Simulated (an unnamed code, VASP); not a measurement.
# Two plane-wave programs on K2H3

The input INCAR:

```
SYSTEM = K2H3
PREC = Accurate ; ENCUT = 600
EDIFF = 1E-7 ; ISMEAR = 0
SIGMA = 0.1 ; LREAL = .FALSE.
LASPH = .TRUE. ; NELM = 100
ALGO = Normal ; ISIF = 3
LWAVE = .FALSE. ; LCHARG = .FALSE.
GGA = PE ; IBRION = 2
NSW = 100 ; EDIFFG = -0.01
```

File KPOINTS:

```
Automatic mesh
0
G
  10 10 6
  0 0 0
```

The input POSCAR:

```
K2H3
1.0
    3.4826042527     -2.6396261048      0.0000000000
    3.4826042527      2.6396261048      0.0000000000
   -0.3744130711      0.0000000000      7.6180660450
K H
2 3
Direct
    0.2196405177      0.2701074613      0.2624212021
    0.7298925387      0.7803594823      0.7375787979
    0.2242668778      0.7757331222      0.5000000000
    0.6791827835      0.3208172165      0.5000000000
    0.8254059135      0.1745940865      0.5000000000
```

Input for the unnamed code:

```yaml
crystal:
  lattice:
    - [3.4826042527, -2.6396261048, 0.0]
    - [3.4826042527, 2.6396261048, 0.0]
    - [-0.3744130711, 0.0, 7.618066045]
  atoms:
    - { symbol: K, position: [0.2196405177, 0.2701074613, 0.2624212021] }
    - { symbol: K, position: [0.7298925387, 0.7803594823, 0.7375787979] }
    - { symbol: H, position: [0.2242668778, 0.7757331222, 0.5] }
    - { symbol: H, position: [0.6791827835, 0.3208172165, 0.5] }
    - { symbol: H, position: [0.8254059135, 0.1745940865, 0.5] }
basis:
  ecutwfc: 420
kpoints:
  mp_grid: { grid: [10, 10, 6] }
hamiltonian:
  xc: pbe
scf:
  occupations: { method: gaussian, width: 0.1 }
output:
  forces: true
  stress: true
  eigenvalues: true
relax:
  adjacent_minimum: "off"
  f_tol: 0.01
  max_steps: 80
  cell: { stress_tol: 0.05 }
```

Alike in both runs: task relaxation of cell and atoms; functional PBE; k mesh 10 × 10 × 6; occupations gaussian, width 0.1 eV; no spin polarisation.

|  | VASP | unnamed code |
| --- | --- | --- |
| version | VASP 6.6.1 | unnamed code |
| potentials or method | VASP PAW PBE potentials, release 64 (K_sv, H) | scalar-relativistic, plane waves, PAW |
| plane-wave cutoff (eV) | 600 | 420 |
| valence electrons in the cell | 21 | 21 |

VASP gave:

```
gap on the k mesh at the Fermi level, each at its own relaxed structure (eV)  : none
relaxed volume (Å³/atom)                                                      : 27.98
relaxed length of the cell vector where the two differ most in proportion (Å) : 7.628
```

Task: Estimate the unnamed code's values.

Result: gap on the k mesh at the Fermi level, each at its own relaxed structure (eV): none; relaxed volume (Å³/atom): 28.01; relaxed length of the cell vector where the two differ most in proportion (Å): 7.635.

A gap of «none» marks a metal or a gap that the smearing closes.

Run times:

|  | unnamed code | VASP |
| --- | --- | --- |
| wall time | 5.7 min | not given |
| run on | 1 thread | 1 core |
| processor | Intel Xeon at 2.6 GHz (Ice Lake) | Intel Xeon 8259CL |
| launch command | `dft run input.yaml --threads 1 --pin off --max-ram 2560MiB --backend cpu --events-out ev --progress --plain --runs-dir out` | `mpirun -np 1 vasp_std > vasp.out` |

Each run was timed once on a shared host, so it is rough. The unnamed code's time covers its whole relaxation, of 12 steps. The unnamed code was a development build. These times show the scale of the cost.
